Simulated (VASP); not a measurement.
# CaSn4 (Pm-3m) in VASP: notebook

Runs on CaSn4. Level: PBE. Tasks: single point, relaxation of cell and atoms.

All numbers are computed with VASP 6.6.1; they aren't measurements. Logs are shortened: lines on timing, memory, paths and dates and some standing lists are left out, and cuts for length are marked.

## Step 1: The cell of the first run

Symmetry: Pm-3m, No. 221, cubic system. The conventional cell has a = 5.712 Å, b = 5.712 Å, c = 5.712 Å, α = 90.00°, β = 90.00°, γ = 90.00°. Ca (site symmetry m-3m) has 20 Sn at 4.04 to 4.95 Å within 5.3 Å. Sn (site symmetry m-3m) has 6 Sn at 2.86 Å within 3.8 Å. Sn (site symmetry 4/mmm) has 2 Sn at 2.86 Å within 3.8 Å.

The cell was generated, and may not be a known phase.

## Step 2: Single point, PBE

The input, INCAR:

```
PREC = Accurate
ENCUT = 520
EDIFF = 1E-6
ISMEAR = 0
SIGMA = 0.1
LREAL = F
LASPH = T
NELM = 60
ALGO = Fast
ISIF = 2
LWAVE = F
LCHARG = T
GGA = PE
LELF = T
LVHAR = T
NBANDS = 41
```

The input, KPOINTS:

```
regular mesh
0
Gamma
  4 4 4
```

The input, POSCAR:

```
CaSn4
1.0
    5.7119006737      0.0000000000      0.0000000000
    0.0000000000      5.7119006737      0.0000000000
    0.0000000000      0.0000000000      5.7119006737
Ca Sn
1 4
Direct
    0.0000000000      0.0000000000      0.0000000000
    0.5000000000      0.5000000000      0.5000000000
    0.0000000000      0.5000000000      0.5000000000
    0.5000000000      0.0000000000      0.5000000000
    0.5000000000      0.5000000000      0.0000000000
```

Potentials or basis: VASP PAW PBE potentials, release 64 (Ca_sv, Sn_d).

On the command line:

```bash
$ cat potpaw_PBE.64/Ca_sv/POTCAR potpaw_PBE.64/Sn_d/POTCAR > POTCAR
$ mpirun -np 1 vasp_std > vasp.out
```

OUTCAR:

```text
PREC = Accurate
   ENCUT = 520
   EDIFF = 1E-6
   ISMEAR = 0
   LREAL = F
   LASPH = T
   NELM = 60
   ISIF = 2
   GGA = PE

 ion  position               nearest neighbor table
   1  0.000  0.000  0.000-
   2  0.500  0.500  0.500-   3 2.86   4 2.86   5 2.86   5 2.86   4 2.86   3 2.86
   3  0.000  0.500  0.500-   2 2.86   2 2.86
   4  0.500  0.000  0.500-   2 2.86   2 2.86
   5  0.500  0.500  0.000-   2 2.86   2 2.86

  LATTYP: Found a simple cubic cell.
 ALAT       =     5.7119006737

  Lattice vectors:

 A1 = (   5.7119006737,   0.0000000000,   0.0000000000)
 A2 = (   0.0000000000,   5.7119006737,   0.0000000000)
 A3 = (   0.0000000000,   0.0000000000,   5.7119006737)

Analysis of symmetry for initial positions (statically):
=====================================================================
 Subroutine PRICEL returns:
 Original cell was already a primitive cell.

 Routine SETGRP: Setting up the symmetry group for a
 simple cubic supercell.

 Subroutine GETGRP returns: Found 48 space group operations
 (whereof 48 operations were pure point group operations)
 out of a pool of 48 trial point group operations.

The static configuration has the point symmetry O_h .

Analysis of symmetry for dynamics (positions and initial velocities):
=====================================================================
 Subroutine PRICEL returns:
 Original cell was already a primitive cell.

 Routine SETGRP: Setting up the symmetry group for a
 simple cubic supercell.

 Subroutine GETGRP returns: Found 48 space group operations
 (whereof 48 operations were pure point group operations)
 out of a pool of 48 trial point group operations.

The dynamic configuration has the point symmetry O_h .

 Subroutine INISYM returns: Found 48 space group operations
 (whereof 48 operations are pure point group operations),
 and found     1 'primitive' translations

----------------------------------------------------------------------------------------

                                     Primitive cell

  volume of cell :     186.3554

  direct lattice vectors                    reciprocal lattice vectors
     5.711900674  0.000000000  0.000000000     0.175073072  0.000000000  0.000000000
[... 73 lines left out ...]
   LSORBIT =      F    spin-orbit coupling
   LASPH  =      T    aspherical Exc in radial PAW
   ENCUT  =  520.0 eV  38.22 Ry    6.18 a.u.  10.62 10.62 10.62*2*pi/ulx,y,z
   NELM   =     60;   NELMIN=  2; NELMDL= -5     # of ELM steps
   EDIFF  = 0.1E-05   stopping-criterion for ELM
   LREAL  =      F    real-space projection
   EDIFFG = 0.1E-04   stopping-criterion for IOM
   NSW    =      0    number of steps for IOM
   IBRION =     -1    ionic relax: 0-MD 1-quasi-New 2-CG
   NFREE  =      0    steps in history (QN), initial steepest desc. (CG)
   ISIF   =      2    stress and relaxation
   ISYM   =      2    0-nonsym 1-usesym 2-fastsym
   POTIM  = 0.5000    time-step for ionic-motion
   TEBEG  =    0.0;   TEEND  =   0.0 temperature during run
   PSTRESS=    0.0 pullay stress
   NELECT =      66.0000    total number of electrons
   NUPDOWN=      -1.0000    fix difference up-down
   EMIN   =  10.00;   EMAX   =-10.00  energy-range for DOS
   EFERMI =   0.00;   METHOD = LEGACY
   ISMEAR =     0;   SIGMA  =   0.10  broadening in eV -4-tet -1-fermi 0-gaus
   EFERMI_NEDOS =   21; number of points for ismear=-14 and -15
   IALGO  =     68    algorithm
   IMIX   =      4    mixing-type and parameters
     AMIX     =   0.40;   BMIX     =  1.00
     AMIX_MAG =   1.60;   BMIX_MAG =  1.00
  volume/ion in A,a.u.               =      37.27       251.52
  Fermi-wavevector in a.u.,A,eV,Ry     =   1.158267  2.188808 18.253350  1.341583
  Thomas-Fermi vector in A             =   2.294871
   LORBIT       =      0    0 simple, 1 ext, 2 COOP (PROOUT), +10 PAW based schemes
   GGA     = PE    functional components
   LHFCALC =     F    Hartree Fock is set to
   AEXX    =    0.0000 exact exchange contribution
   IVDW    =     0    specifies the selected vdW correction
   LEPSILON=     F    determine dielectric tensor
   LRPA    =     F    only Hartree local field effects (RPA)
 non-spin polarized calculation
 RMM-DIIS sequential band-by-band and
 Gauss-broadening in eV      SIGMA  =   0.10
  energy-cutoff  :      520.00
  volume of cell :      186.36
 maximum number of plane-waves:      5056
   NGX = 21   NGY = 21   NGZ = 21

 number of electron      65.9999991 magnetization

 Free energy of the ion-electron system (eV)
  ---------------------------------------------------
  ext. energy  EPLUGINS =         0.00000000
  ---------------------------------------------------
  free energy    TOTEN  =       -15.86293581 eV

  energy without entropy =      -15.83366013  energy(sigma->0) =      -15.84829797

 E-fermi :   4.4468     XC(G=0):  -8.6252

 val. band max:        4.4264303168   @ k =   0.2500   0.2500   0.0000
 cond. band min:       4.4772119329   @ k =   0.2500   0.2500   0.0000
 fundamental gap:      0.0507816162
 Fermi energy:         4.4468473591

 k-point     1 :       0.0000    0.0000    0.0000
  band No.  band energies     occupation
      1     -38.3644      2.00000
      2     -19.3100      2.00000
      3     -19.3100      2.00000
      4     -19.3100      2.00000
      5     -17.3113      2.00000
      6     -17.3113      2.00000
[... 429 lines left out ...]
     40       7.2745      0.00000
     41       7.3642      0.00000

------------------------ aborting loop because EDIFF is reached ----------------------------------------

  FORCE on cell =-STRESS in cart. coord.  units (eV):
  Direction    XX          YY          ZZ          XY          YZ          ZX
  --------------------------------------------------------------------------------------
  -------------------------------------------------------------------------------------
  Total        0.3936465      0.3936465      0.3936465      0.0000000      0.0000000     -0.0000000
  in kB        3.3843484      3.3843484      3.3843484      0.0000000      0.0000000     -0.0000000
  external PRESSURE =       3.3843484 kB  Pullay stress =       0.0000000 kB

 VOLUME and BASIS-vectors are now :
 -----------------------------------------------------------------------------
  energy-cutoff  :      520.00
  volume of cell :      186.36
      direct lattice vectors                 reciprocal lattice vectors
     5.711900674  0.000000000  0.000000000     0.175073072  0.000000000  0.000000000
     0.000000000  5.711900674  0.000000000     0.000000000  0.175073072  0.000000000
     0.000000000  0.000000000  5.711900674     0.000000000  0.000000000  0.175073072

 POSITION                                       TOTAL-FORCE (eV/Angst)
 -----------------------------------------------------------------------------------
      0.00000      0.00000      0.00000         0.000000      0.000000      0.000000
      2.85595      2.85595      2.85595         0.000000      0.000000      0.000000
      0.00000      2.85595      2.85595         0.000000      0.000000      0.000000
      2.85595      0.00000      2.85595         0.000000      0.000000      0.000000
      2.85595      2.85595      0.00000         0.000000      0.000000      0.000000
 -----------------------------------------------------------------------------------
    total drift:                                0.000000     -0.000000     -0.000000

  FREE ENERGIE OF THE ION-ELECTRON SYSTEM (eV)
  ---------------------------------------------------
  free  energy   TOTEN  =       -15.8629358102 eV

  energy  without entropy=      -15.8336601281  energy(sigma->0) =      -15.84829797
```

stdout:

```text
POSCAR found type information on POSCAR CaSn
 POSCAR found :  2 types and       5 ions
 scaLAPACK will be used
 LDA part: xc-table for (Slater+PW92), standard interpolation
 POSCAR, INCAR and KPOINTS ok, starting setup
 FFT: planning ... GRIDC
 FFT: planning ... GRID_SOFT
 FFT: planning ... GRID
 WAVECAR not read
 entering main loop
WARNING in EDDRMM: call to ZHEGV failed, returncode =   6  3     37
```

Wall time 3.3 min (1 thread of Intel Xeon 8481C, shared host); peak memory 0.29 GiB.

What came out:

```
Free energy            : -15.8629 eV
Pressure               : 0.3 GPa
Band gap on the k mesh : zero (bands 33 and 34 overlap by 2.28 eV)
```

Caveat: spin-orbit coupling is left out, which moves the levels of the heavy elements.

## Step 3: Relaxation of cell and atoms, PBE

This run uses another cell than the first one, of 25.46 Å³/atom.

The input, INCAR:

```
PREC = Accurate ; ENCUT = 600
EDIFF = 1E-6 ; ISMEAR = 0
SIGMA = 0.1 ; LREAL = F
LASPH = T ; NELM = 100
ALGO = Normal ; ISIF = 3
LWAVE = F ; LCHARG = F
GGA = PE ; IBRION = 2
NSW = 90 ; EDIFFG = -0.04
```

KPOINTS is that of step 2.

Changes to POSCAR since step 2:

```diff
@@ -2,5 +2,5 @@
 1.0
-    5.7119006737      0.0000000000      0.0000000000
-    0.0000000000      5.7119006737      0.0000000000
-    0.0000000000      0.0000000000      5.7119006737
+    5.0305565900      0.0000000000      0.0000000000
+    0.0000000000      5.0305565900      0.0000000000
+    0.0000000000      0.0000000000      5.0305565900
 Ca Sn
```

Potentials or basis: VASP PAW PBE potentials, release 64 (Ca_sv, Sn_d).

On the command line:

```bash
$ cat potpaw_PBE.64/Ca_sv/POTCAR potpaw_PBE.64/Sn_d/POTCAR > POTCAR
$ mpirun -np 1 vasp_std > vasp.out
```

Run time: 3.8 min. Hardware: 1 thread of Intel Xeon 8481C, shared host; peak memory 0.27 GiB.

The run converged. Its results:

| Property | Result |
| --- | --- |
| Free energy | -15.8510 eV |
| Relaxed volume | 37.85 Å³/atom |
| Relaxed cell | a = 5.741 Å, b = 5.741 Å, c = 5.741 Å, α = 90.00°, β = 90.00°, γ = 90.00° |
| Space group after relaxing (to 0.1 Å) | Pm-3m (No. 221) |
| Energy gained by relaxing | 742.9 meV/atom |
| Ionic steps | 4 |
| Pressure after relaxing | -0.1 GPa |
| Band gap on the k mesh | zero (bands 33 and 34 overlap by 2.23 eV) |

The path:
```csv
step,energy change (eV),largest force (eV/Å),pressure (GPa),volume (Å³)
1,0.0000,0.0000,27.68,127.31
2,-3.1812,0.0000,-3.81,226.76
3,-3.7118,0.0000,0.42,186.06
4,-3.7147,0.0000,-0.12,189.23
```

Final structure:
```yaml
crystal:
  lattice:
    - [5.74112, 0.00000, 0.00000]
    - [0.00000, 5.74112, 0.00000]
    - [0.00000, 0.00000, 5.74112]
  atoms:
    - { symbol: Ca, position: [0.00000, 0.00000, 0.00000] }
    - { symbol: Sn, position: [0.50000, 0.50000, 0.50000] }
    - { symbol: Sn, position: [0.00000, 0.50000, 0.50000] }
    - { symbol: Sn, position: [0.50000, 0.00000, 0.50000] }
    - { symbol: Sn, position: [0.50000, 0.50000, 0.00000] }
```

Levels at points of the mesh, in eV from the Fermi level:
| k point | band 30 | band 31 | band 32 | band 33 | band 34 | band 35 | band 36 | band 37 |
| --- | --- | --- | --- | --- | --- | --- | --- | --- |
| (0.00, 0.00, 0.00) | -3.63 | -3.43 | 0.90 | 0.90 | 0.90 | 0.97 | 0.97 | 0.97 |
| (0.50, 0.00, 0.00) | -3.33 | -1.18 | -0.40 | -0.36 | -0.36 | 0.68 | 0.68 | 1.59 |
| (0.50, 0.50, 0.00) | -2.70 | -0.45 | -0.45 | -0.33 | -0.33 | 1.79 | 1.84 | 1.90 |
| (0.50, 0.50, 0.50) | -2.23 | -2.23 | 0.29 | 1.87 | 1.87 | 2.17 | 2.17 | 2.17 |

Caveat: the volume moved by over 15 % at a fixed basis, so the end points are rough; spin-orbit coupling is left out, which moves the levels of the heavy elements.

## Step 4: Single point, PBE

This run uses another cell than the first one, of 36.67 Å³/atom.

The input, INCAR:

```
ALGO     = Fast           # electronic algorithm
EDIFF    = 1E-6           # SCF threshold, eV
ENCUT    = 520            # plane-wave cutoff, eV
GGA      = PE             # functional
ISIF     = 2              # what is computed and relaxed
ISMEAR   = 0              # smearing method
LASPH    = T              # aspherical terms in the spheres
LCHARG   = F              # write CHGCAR
LREAL    = F              # projectors in reciprocal space
LWAVE    = F              # write WAVECAR
NBANDS   = 41             # bands
NELM     = 100            # most SCF steps
PREC     = Accurate       # precision mode
SIGMA    = 0.1            # smearing width, eV
```

The input, KPOINTS:

```
k-points
0
Gamma
  8 8 8
```

Changes to POSCAR since step 3:

```diff
@@ -2,5 +2,5 @@
 1.0
-    5.0305565900      0.0000000000      0.0000000000
-    0.0000000000      5.0305565900      0.0000000000
-    0.0000000000      0.0000000000      5.0305565900
+    5.6809799430      0.0000000000      0.0000000000
+    0.0000000000      5.6809799430      0.0000000000
+    0.0000000000      0.0000000000      5.6809799430
 Ca Sn
```

On the command line:

```bash
$ cat potpaw_PBE.64/Ca_sv/POTCAR potpaw_PBE.64/Sn_d/POTCAR > POTCAR
$ mpirun -np 1 vasp_std > vasp.out
```

Wall time 11 min (1 thread of Intel Xeon 8481C, shared host); peak memory 0.39 GiB.

It converged, with:

```
Free energy            : -15.7884 eV
Pressure               : 0.0 GPa
Band gap on the k mesh : zero (bands 33 and 34 overlap by 2.39 eV)
```

Levels at points of the mesh, in eV from the Fermi level:
```csv
k point,band 31,band 32,band 33,band 34,band 35,band 36
"(0.00, 0.00, 0.00)",-3.62,0.79,0.79,0.79,0.89,0.89
"(0.50, 0.00, 0.00)",-1.25,-0.52,-0.50,-0.50,0.58,0.58
"(0.50, 0.50, 0.00)",-0.58,-0.58,-0.42,-0.42,1.65,1.84
"(0.50, 0.50, 0.50)",-2.41,0.26,1.72,1.72,2.10,2.10
```

Caveat: spin-orbit coupling is left out, which moves the levels of the heavy elements.

## Step 5: Summary

```tsv
task	cell	k mesh	cutoff (eV)	gap on the mesh (eV)	pressure (GPa)
single point	a = 5.712 Å, 5 atoms	4 × 4 × 4	520	none	0.3
relaxation of cell and atoms	relaxed from a = 5.031 Å, 5 atoms	4 × 4 × 4	600	none	-0.1
single point	a = 5.681 Å, 5 atoms	8 × 8 × 8	520	none	0.0
```

Alike in all rows: level PBE; potentials or basis VASP PAW PBE potentials, release 64 (Ca_sv, Sn_d); no spin polarisation; smearing gaussian 0.1 eV.

Caveats: spin-orbit coupling is left out, which moves the levels of the heavy elements; the volume moved by over 15 % at a fixed basis, so the end points are rough (at least some runs).

Total energies depend on the potentials used, so only differences within one code and one set of settings carry meaning.

The gap in the log of VASP goes by the Fermi energy; the results here count the filled bands.